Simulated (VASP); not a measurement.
# PdAu3 (Fm-3m) in VASP: a series of runs

Runs on PdAu3. Level: LDA. Tasks: single point, relaxation of cell and atoms.

Everything below comes from runs of VASP 6.6.1. Logs are shortened: lines on timing, memory, paths and dates and some standing lists are left out, and cuts for length are marked.

### Step 1. The cell of the first run

The structure is cubic, space group Fm-3m (No. 225). Conventional cell: a = 6.345 Å, b = 6.345 Å, c = 6.345 Å, α = 90.00°, β = 90.00°, γ = 90.00°. Within 3.6 Å of Pd (site symmetry m-3m) lie 14 Au at 2.75 to 3.17 Å. Within 3.6 Å of Au (site symmetry m-3m) lie 8 Au at 2.75 Å and 6 Pd at 3.17 Å. Au (site symmetry -43m) has 4 Pd at 2.75 Å and 10 Au at 2.75 to 3.17 Å within 3.6 Å.

### Step 2. Single point, LDA

Contents of INCAR:

```
SYSTEM = PdAu3
PREC     = Accurate       ! precision mode
ENCUT    = 500            ! plane-wave cutoff, eV
EDIFF    = 1E-6           ! SCF threshold, eV
ISMEAR   = 1              ! smearing method
SIGMA    = 0.1            ! smearing width, eV
LREAL    = .False.        ! projectors in reciprocal space
LASPH    = .True.         ! aspherical terms in the spheres
NELM     = 120            ! most SCF steps
ALGO     = Normal         ! electronic algorithm
ISIF     = 2              ! what is computed and relaxed
LWAVE    = .False.        ! write WAVECAR
LCHARG   = .True.         ! write CHGCAR
LELF     = .True.         ! ELF
LVHAR    = .True.       
NBANDS   = 30             ! bands
GGA_COMPAT= .False.
```

Contents of KPOINTS:

```
regular mesh
0
Gamma
  6 6 6
  0 0 0
```

Contents of POSCAR:

```
PdAu3
1.0
    0.0000000000      3.1722690115      3.1722690115
    3.1722690115      0.0000000000      3.1722690115
    3.1722690115      3.1722690115      0.0000000000
Pd Au
1 3
Direct
    0.0000000000      0.0000000000      0.0000000000
    0.5000000000      0.5000000000      0.5000000000
    0.2500000000      0.2500000000      0.2500000000
    0.7500000000      0.7500000000      0.7500000000
```

Potentials or basis: VASP PAW LDA potentials, release 64 (Pd, Au).

Command:

```bash
cat potpaw_LDA.64/Pd/POTCAR potpaw_LDA.64/Au/POTCAR > POTCAR
mpirun -np 1 vasp_std > vasp.out
```

OUTCAR:

```text
SYSTEM = PdAu3
   PREC = Accurate
   ENCUT = 500
   EDIFF = 1E-6
   ISMEAR = 1
   LREAL = .False.
   LASPH = .True.
   NELM = 120
   ISIF = 2

 ion  position               nearest neighbor table
   1  0.000  0.000  0.000-   4 2.75   4 2.75   4 2.75   3 2.75   4 2.75   3 2.75   3 2.75   3 2.75
                             2 3.17   2 3.17   2 3.17   2 3.17   2 3.17   2 3.17
   2  0.500  0.500  0.500-   3 2.75   3 2.75   3 2.75   3 2.75   4 2.75   4 2.75   4 2.75   4 2.75
                             1 3.17   1 3.17   1 3.17   1 3.17   1 3.17   1 3.17
   3  0.250  0.250  0.250-   1 2.75   1 2.75   1 2.75   1 2.75   2 2.75   2 2.75   2 2.75   2 2.75
                             4 3.17   4 3.17   4 3.17   4 3.17   4 3.17   4 3.17
   4  0.750  0.750  0.750-   2 2.75   2 2.75   2 2.75   1 2.75   2 2.75   1 2.75   1 2.75   1 2.75
                             3 3.17   3 3.17   3 3.17   3 3.17   3 3.17   3 3.17

  LATTYP: Found a face centered cubic cell.
 ALAT       =     6.3445380230

  Lattice vectors:

 A1 = (   0.0000000000,   3.1722690115,   3.1722690115)
 A2 = (   3.1722690115,   0.0000000000,   3.1722690115)
 A3 = (   3.1722690115,   3.1722690115,   0.0000000000)

Analysis of symmetry for initial positions (statically):
=====================================================================
 Subroutine PRICEL returns:
 Original cell was already a primitive cell.

 Routine SETGRP: Setting up the symmetry group for a
 face centered cubic supercell.

 Subroutine GETGRP returns: Found 48 space group operations
 (whereof 48 operations were pure point group operations)
 out of a pool of 48 trial point group operations.

The static configuration has the point symmetry O_h .

Analysis of symmetry for dynamics (positions and initial velocities):
=====================================================================
 Subroutine PRICEL returns:
 Original cell was already a primitive cell.

 Routine SETGRP: Setting up the symmetry group for a
 face centered cubic supercell.

 Subroutine GETGRP returns: Found 48 space group operations
 (whereof 48 operations were pure point group operations)
 out of a pool of 48 trial point group operations.

The dynamic configuration has the point symmetry O_h .

 Subroutine INISYM returns: Found 48 space group operations
 (whereof 48 operations are pure point group operations),
 and found     1 'primitive' translations

----------------------------------------------------------------------------------------

                                     Primitive cell

  volume of cell :      63.8469

  direct lattice vectors                    reciprocal lattice vectors
     0.000000000  3.172269012  3.172269012    -0.157615889  0.157615889  0.157615889
     3.172269012  0.000000000  3.172269012     0.157615889 -0.157615889  0.157615889
     3.172269012  3.172269012  0.000000000     0.157615889  0.157615889 -0.157615889

  length of vectors
     4.486265860  4.486265860  4.486265860     0.272998728  0.272998728  0.272998728

  position of ions in fractional coordinates (direct lattice)
     0.000000000  0.000000000  0.000000000
     0.500000000  0.500000000  0.500000000
     0.250000000  0.250000000  0.250000000
     0.750000000  0.750000000  0.750000000

  ion indices of the primitive-cell ions
   primitive index   ion index
                 1           1
                 2           2
                 3           3
                 4           4

----------------------------------------------------------------------------------------

 KPOINTS: regular mesh

Automatic generation of k-mesh.
 Grid dimensions read from file:
 generate k-points for:    6    6    6

 Generating k-lattice:

  Cartesian coordinates                     Fractional coordinates (reciprocal lattice)
    -0.026269315  0.026269315  0.026269315     0.166666667  0.000000000  0.000000000
     0.026269315 -0.026269315  0.026269315     0.000000000  0.166666667  0.000000000
     0.026269315  0.026269315 -0.026269315     0.000000000  0.000000000  0.166666667

  Length of vectors
     0.045499788  0.045499788  0.045499788

  Shift w.r.t. Gamma in fractional coordinates (k-lattice)
     0.000000000  0.000000000  0.000000000

 Subroutine IBZKPT returns following result:
 ===========================================

 Found     16 irreducible k-points:

 Following reciprocal coordinates:
            Coordinates               Weight
  0.000000  0.000000  0.000000      1.000000
  0.166667  0.000000  0.000000      8.000000
  0.333333  0.000000  0.000000      8.000000
  0.500000  0.000000  0.000000      4.000000
  0.166667  0.166667  0.000000      6.000000
  0.333333  0.166667  0.000000     24.000000
[... 8 lines left out ...]
 -0.333333  0.333333  0.166667     24.000000
 -0.333333  0.500000  0.166667     12.000000
   k-points           NKPTS =     16   k-points in BZ     NKDIM =     16   number of bands    NBANDS=     30
   number of dos      NEDOS =    301   number of ions     NIONS =      4
   total plane-waves  NPLWV =  46656
   dimension x,y,z NGX =    36 NGY =   36 NGZ =   36
   dimension x,y,z NGXF=    72 NGYF=   72 NGZF=   72
   ions per type =               1   3
   NGX,Y,Z   is equivalent  to a cutoff of  13.34, 13.34, 13.34 a.u.
   NGXF,Y,Z  is equivalent  to a cutoff of  26.68, 26.68, 26.68 a.u.
 SYSTEM =  PdAu3
   PREC   = accura    normal or accurate (medium, high low for compatibility)
   ISTART =      0    job   : 0-new  1-cont  2-samecut
   ICHARG =      2    charge: 1-file 2-atom 10-const
   ISPIN  =      1    spin polarized calculation?
   LNONCOLLINEAR =      F non collinear calculations
   LSORBIT =      F    spin-orbit coupling
   LASPH  =      T    aspherical Exc in radial PAW
   ENCUT  =  500.0 eV  36.75 Ry    6.06 a.u.   8.18  8.18  8.18*2*pi/ulx,y,z
   NELM   =    120;   NELMIN=  2; NELMDL= -5     # of ELM steps
   EDIFF  = 0.1E-05   stopping-criterion for ELM
   LREAL  =      F    real-space projection
[... 7 lines left out ...]
   TEBEG  =    0.0;   TEEND  =   0.0 temperature during run
   PSTRESS=    0.0 pullay stress
   NELECT =      43.0000    total number of electrons
   NUPDOWN=      -1.0000    fix difference up-down
   EMIN   =  10.00;   EMAX   =-10.00  energy-range for DOS
   EFERMI =   0.00;   METHOD = LEGACY
   ISMEAR =     1;   SIGMA  =   0.10  broadening in eV -4-tet -1-fermi 0-gaus
   EFERMI_NEDOS =   21; number of points for ismear=-14 and -15
   IALGO  =     38    algorithm
   IMIX   =      4    mixing-type and parameters
     AMIX     =   0.40;   BMIX     =  1.00
     AMIX_MAG =   1.60;   BMIX_MAG =  1.00
  volume/ion in A,a.u.               =      15.96       107.72
  Fermi-wavevector in a.u.,A,eV,Ry     =   1.434997  2.711751 28.017338  2.059216
  Thomas-Fermi vector in A             =   2.554344
   LORBIT       =      0    0 simple, 1 ext, 2 COOP (PROOUT), +10 PAW based schemes
   GGA     = CA    functional components
   LHFCALC =     F    Hartree Fock is set to
   AEXX    =    0.0000 exact exchange contribution
   IVDW    =     0    specifies the selected vdW correction
   LEPSILON=     F    determine dielectric tensor
   LRPA    =     F    only Hartree local field effects (RPA)
 non-spin polarized calculation
 Methfessel and Paxton  Order N= 1 SIGMA  =   0.10
  energy-cutoff  :      500.00
  volume of cell :       63.85
 maximum number of plane-waves:      1640
 NGX is ok and might be reduce to    36

 number of electron      42.9999997 magnetization

 Free energy of the ion-electron system (eV)
  ---------------------------------------------------
  ext. energy  EPLUGINS =         0.00000000
  ---------------------------------------------------
  free energy    TOTEN  =       -19.98529233 eV

  energy without entropy =      -19.98339691  energy(sigma->0) =      -19.98466053

 E-fermi :   9.6376     XC(G=0): -13.2837

 val. band max:        9.6282958899   @ k =  -0.3333   0.5000   0.1667
 cond. band min:       9.6838203697   @ k =   0.5000   0.3333   0.0000
 fundamental gap:      0.0555244797
 Fermi energy:         9.6376433260

 k-point     1 :       0.0000    0.0000    0.0000
  band No.  band energies     occupation
      1       0.1692      2.00000
      2       3.0302      2.00000
      3       3.0302      2.00000
      4       4.4061      2.00000
      5       4.4061      2.00000
      6       4.4061      2.00000
[... 22 lines left out ...]
     29      17.5710      0.00000
     30      18.0912      0.00000

 k-point     2 :       0.1667    0.0000    0.0000
  band No.  band energies     occupation
      1       0.5576      2.00000
      2       3.2342      2.00000
      3       3.2342      2.00000
      4       3.8504      2.00000
      5       4.1919      2.00000
      6       4.1919      2.00000
[... 22 lines left out ...]
     29      16.8961      0.00000
     30      19.5443      0.00000

 k-point     3 :       0.3333    0.0000    0.0000
  band No.  band energies     occupation
      1       1.5986      2.00000
      2       3.6584      2.00000
      3       3.7693      2.00000
      4       3.7693      2.00000
      5       4.0847      2.00000
      6       4.0847      2.00000
[... 22 lines left out ...]
     29      18.9050      0.00000
     30      21.5448      0.00000

 k-point     4 :       0.5000    0.0000    0.0000
  band No.  band energies     occupation
      1       2.6405      2.00000
      2       3.5491      2.00000
      3       3.9687      2.00000
      4       4.0804      2.00000
      5       4.0804      2.00000
      6       4.2457      2.00000
[... 352 lines left out ...]
     29      21.4686      0.00000
     30      21.5255      0.00000

 k-point    15 :      -0.3333    0.3333    0.1667
  band No.  band energies     occupation
      1       2.8174      2.00000
      2       3.0611      2.00000
      3       3.3976      2.00000
      4       3.6045      2.00000
      5       4.1356      2.00000
      6       4.5557      2.00000
[... 22 lines left out ...]
     29      21.8142      0.00000
     30      21.9131      0.00000

 k-point    16 :      -0.3333    0.5000    0.1667
  band No.  band energies     occupation
      1       2.8360      2.00000
      2       2.9292      2.00000
      3       3.2657      2.00000
      4       3.6658      2.00000
      5       4.1124      2.00000
      6       4.2874      2.00000
[... 22 lines left out ...]
     29      23.4738      0.00000
     30      23.5016      0.00000

------------------------ aborting loop because EDIFF is reached ----------------------------------------

  FORCE on cell =-STRESS in cart. coord.  units (eV):
  Direction    XX          YY          ZZ          XY          YZ          ZX
  --------------------------------------------------------------------------------------
  -------------------------------------------------------------------------------------
  Total        0.2160575      0.2160575      0.2160575      0.0000000     -0.0000000      0.0000000
  in kB        5.4217554      5.4217554      5.4217554      0.0000000     -0.0000000      0.0000000
  external PRESSURE =       5.4217554 kB  Pullay stress =       0.0000000 kB

 VOLUME and BASIS-vectors are now :
 -----------------------------------------------------------------------------
  energy-cutoff  :      500.00
  volume of cell :       63.85
      direct lattice vectors                 reciprocal lattice vectors
     0.000000000  3.172269012  3.172269012    -0.157615889  0.157615889  0.157615889
     3.172269012  0.000000000  3.172269012     0.157615889 -0.157615889  0.157615889
     3.172269012  3.172269012  0.000000000     0.157615889  0.157615889 -0.157615889

 POSITION                                       TOTAL-FORCE (eV/Angst)
 -----------------------------------------------------------------------------------
      0.00000      0.00000      0.00000         0.000000      0.000000      0.000000
      3.17227      3.17227      3.17227         0.000000      0.000000      0.000000
      1.58613      1.58613      1.58613        -0.000000     -0.000000     -0.000000
      4.75840      4.75840      4.75840         0.000000      0.000000      0.000000
 -----------------------------------------------------------------------------------
    total drift:                                0.000000      0.000000      0.000000

  FREE ENERGIE OF THE ION-ELECTRON SYSTEM (eV)
  ---------------------------------------------------
  free  energy   TOTEN  =       -19.9852923338 eV

  energy  without entropy=      -19.9833969075  energy(sigma->0) =      -19.98466053
```

Run time: 32 s. Hardware: 1 thread of Intel Xeon 8481C, shared host; peak memory 0.18 GiB.

What came out:

| Property | Result |
| --- | --- |
| Free energy | -19.9853 eV |
| Pressure | 0.5 GPa |
| Band gap on the k mesh | zero (an odd number of electrons rules out a gap without spin polarisation) |

Caveat: spin-orbit coupling is left out, which moves the levels of the heavy elements.

### Step 3. Relaxation of cell and atoms, LDA

Contents of INCAR:

```
SYSTEM = PdAu3
PREC     = Accurate       ! precision mode
ENCUT    = 500            ! plane-wave cutoff, eV
EDIFF    = 1E-7           ! SCF threshold, eV
ISMEAR   = 1              ! smearing method
SIGMA    = 0.1            ! smearing width, eV
LREAL    = .False.        ! projectors in reciprocal space
LASPH    = .True.         ! aspherical terms in the spheres
NELM     = 120            ! most SCF steps
ALGO     = Normal         ! electronic algorithm
ISIF     = 3              ! what is computed and relaxed
LWAVE    = .False.        ! write WAVECAR
LCHARG   = .False.        ! write CHGCAR
GGA      = CA             ! functional
IBRION   = 2              ! ionic algorithm
NSW      = 80             ! ionic steps
EDIFFG   = -0.01          ! ionic threshold
GGA_COMPAT= .False.      
NELMIN   = 4
```

KPOINTS is that of step 2.

POSCAR is that of step 2.

Potentials or basis: VASP PAW LDA potentials, release 64 (Pd, Au).

Command:

```bash
cat potpaw_LDA.64/Pd/POTCAR potpaw_LDA.64/Au/POTCAR > POTCAR
mpirun -np 1 vasp_std > vasp.out
```

Wall time 64 s (1 thread of Intel Xeon (Emerald Rapids), shared host); peak memory 0.18 GiB.

The run converged. Its results:

```
Free energy                           : -19.9856 eV
Relaxed volume                        : 16.01 Å³/atom
Relaxed cell                          : a = 4.490 Å, b = 4.490 Å, c = 4.490 Å, α = 60.00°, β = 60.00°, γ = 60.00°
Space group after relaxing (to 0.1 Å) : Fm-3m (No. 225)
Energy gained by relaxing             : 0.1 meV/atom
Ionic steps                           : 3
Pressure after relaxing               : 0.0 GPa
Band gap on the k mesh                : zero (an odd number of electrons rules out a gap without spin polarisation)
```

The path:
| step | energy change (eV) | largest force (eV/Å) | pressure (GPa) | volume (Å³) |
| --- | --- | --- | --- | --- |
| 1 | 0.0000 | 0.0000 | 0.55 | 63.85 |
| 2 | 0.0007 | 0.0000 | -0.99 | 64.35 |
| 3 | -0.0003 | 0.0000 | 0.00 | 64.02 |

Final structure:
```yaml
crystal:
  lattice:
    - [0.00000, 3.17520, 3.17520]
    - [3.17520, 0.00000, 3.17520]
    - [3.17520, 3.17520, 0.00000]
  atoms:
    - { symbol: Pd, position: [0.00000, 0.00000, 0.00000] }
    - { symbol: Au, position: [0.50000, 0.50000, 0.50000] }
    - { symbol: Au, position: [0.25000, 0.25000, 0.25000] }
    - { symbol: Au, position: [0.75000, 0.75000, 0.75000] }
```

Levels at points of the mesh, in eV from the Fermi level:
| k point | band 19 | band 20 | band 21 | band 22 | band 23 | band 24 |
| --- | --- | --- | --- | --- | --- | --- |
| (0.00, 0.00, 0.00) | -0.84 | -0.84 | -0.84 | 3.68 | 5.16 | 7.13 |
| (0.50, 0.00, 0.00) | -1.46 | -1.26 | -1.26 | -0.67 | 4.72 | 6.03 |
| (0.50, 0.50, 0.00) | -1.38 | -0.55 | -0.41 | -0.41 | -0.10 | -0.10 |

Caveat: spin-orbit coupling is left out, which moves the levels of the heavy elements.

The gap in the log of VASP goes by the Fermi energy; the results here count the filled bands.